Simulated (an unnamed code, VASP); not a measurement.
Rb: VASP beside the unnamed code

The input INCAR:

```
SYSTEM = Rb
ALGO = Normal ; EDIFF = 1E-7
ENCUT = 520 ; ISIF = 2
ISMEAR = -1 ; LASPH = .TRUE.
LCHARG = .FALSE. ; LREAL = .FALSE.
LWAVE = .FALSE. ; NBANDS = 26
NELM = 60 ; PREC = Accurate
SIGMA = 0.1
```

File KPOINTS:

```
k-points
0
G
  9 9 3
  0 0 0
```

File POSCAR:

```
Rb
1.0
    4.5804537847      0.0000000000      0.0000000000
   -2.2902268923      3.9667893384      0.0000000000
    0.0000000000      0.0000000000     15.1267388176
Rb
4
Direct
    1.0000000000      0.0000000000      1.0000000000
    1.0000000000      0.0000000000      0.5000000000
    0.3333333333      0.6666666667      0.2500000000
    0.6666666667      0.3333333333      0.7500000000
```

Input for the unnamed code:

```yaml
crystal:
  lattice:
    - [4.5804537847, 0.0, 0.0]
    - [-2.2902268923, 3.9667893384, 0.0]
    - [0.0, 0.0, 15.1267388176]
  atoms:
    - { symbol: Rb, position: [1.0, 0.0, 1.0] }
    - { symbol: Rb, position: [1.0, 0.0, 0.5] }
    - { symbol: Rb, position: [0.3333333333, 0.6666666667, 0.25] }
    - { symbol: Rb, position: [0.6666666667, 0.3333333333, 0.75] }
hamiltonian:
  xc: lda
  pseudopotentials:
    kind: paw
    paw:
      Rb: "pseudopotentials/Rb.paw"
basis:
  ecutwfc: 420
  fft_grid_basis: typed
kpoints:
  mp_grid: { grid: [9, 9, 3], shift: [0, 0, 0] }
magnetization:
  spin_polarized: false
scf:
  occupations: { method: fermi_dirac, width: 0.1 }
  lower_state_search: "off"
output:
  stress: true
  write_density: true
  write_potential: true
  elf: true
  volumetric_format: npy
```

Alike in both runs: task single point; functional LDA; k mesh 9 × 9 × 3; occupations fermi-dirac, width 0.1 eV; no spin polarisation.

|  | VASP | unnamed code |
| --- | --- | --- |
| version | VASP 6.6.1 | unnamed code |
| potentials or method | VASP PAW LDA potentials, release 64 (Rb_sv) | plane waves (420 eV) with PAW, scalar-relativistic |
| plane-wave cutoff (eV) | 520 | 420 |
| valence electrons in the cell | 36 | 36 |

|  | VASP | unnamed code | unnamed code less VASP |
| --- | --- | --- | --- |
| pressure (GPa) | 0.6 | 0.6 | 0.00 |

The unnamed code warns that its potentials were made for another functional, while VASP's fit it. LDA's correlation is that of Perdew and Zunger in VASP and of Perdew and Wang (1992) in the unnamed code.

Cost of the runs:

|  | VASP | unnamed code |
| --- | --- | --- |
| wall time | not given | 6.4 s |
| run on | 1 core | 2 threads |
| processor | virtual AMD Turin | Intel Xeon Platinum 8488C (Sapphire Rapids) |
| launch command | `mpirun -np 1 vasp_std > vasp.out` | not recorded |

Each time is that of a single run on a host shared with other jobs, which can slow it. A time includes anything else that the run computed. The unnamed code was a development build.
